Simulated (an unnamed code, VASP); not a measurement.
NiMoIrPdW in VASP and in the unnamed code

```
Ni Mo Pd Ir W
1.0
    -1.37004    1.37004    9.71647
     1.37004   -1.37004    9.71647
     1.37004    1.37004   -9.71647
Ni Mo Pd Ir W
1 1 1 1 1
Direct
  0.19862 0.19862 0.00000
  0.60922 0.60922 0.00000
  0.79310 0.79310 0.00000
  0.39944 0.39944 0.00000
  0.99565 0.99565 0.00000
```

Alike in both runs: functional PBE; k mesh 9 × 9 × 9; occupations fermi-dirac, width 0.05 eV; collinear spin.

|  | VASP | unnamed code |
| --- | --- | --- |
| version | VASP 6.6.1 | unnamed code |
| potentials or method | VASP PAW PBE potentials, release 64 (Ni, Mo_sv, Pd, Ir, W_sv), cutoff 520 eV | all-electron LAPW, scalar-relativistic |
| task | single point | band structure |

The unnamed code gave:

* gap on the k mesh at the Fermi level (eV): none
* pressure (GPa): 0.1
* traceless stress, the component that is largest in VASP (GPa): -0.80
* rms of the force components (eV/Å): 0.055
* net moment per atom (μB): 0.00

Task: Estimate VASP's values.

Result: gap on the k mesh at the Fermi level (eV): none; pressure (GPa): 0.5; traceless stress, the component that is largest in VASP (GPa): -0.81; rms of the force components (eV/Å): 0.044; net moment per atom (μB): 0.00.

Atom by atom the forces differ by 0.017 eV/Å (rms over components). A gap of «none» marks a metal or a gap that the smearing closes. The unnamed code ran all-electron here, and VASP with PAW potentials.

The k mesh is coarse, so the values compare programs but aren't converged. Neither program's run includes spin-orbit coupling. Noted on the unnamed code's run: the k mesh is thin for a metal, which can move the energy by tens of meV per atom.

Cost of the runs:

|  | VASP | unnamed code |
| --- | --- | --- |
| wall time | not given | 181 s |
| run on | 1 core | 8 threads |
| processor | Intel Xeon Platinum 8488C (Sapphire Rapids) | Intel Xeon Platinum 8259CL (Skylake/Cascade Lake) |
| launch command | `mpirun -np 1 vasp_std > vasp.out` | `dft run input.yaml --threads 8 --pin off --max-ram 24576MiB --backend cpu --events-out ev --progress --plain --runs-dir out` |

Each run was timed once on a shared host, so it is rough. A run may also have computed things that aren't shown. The unnamed code was a development build.
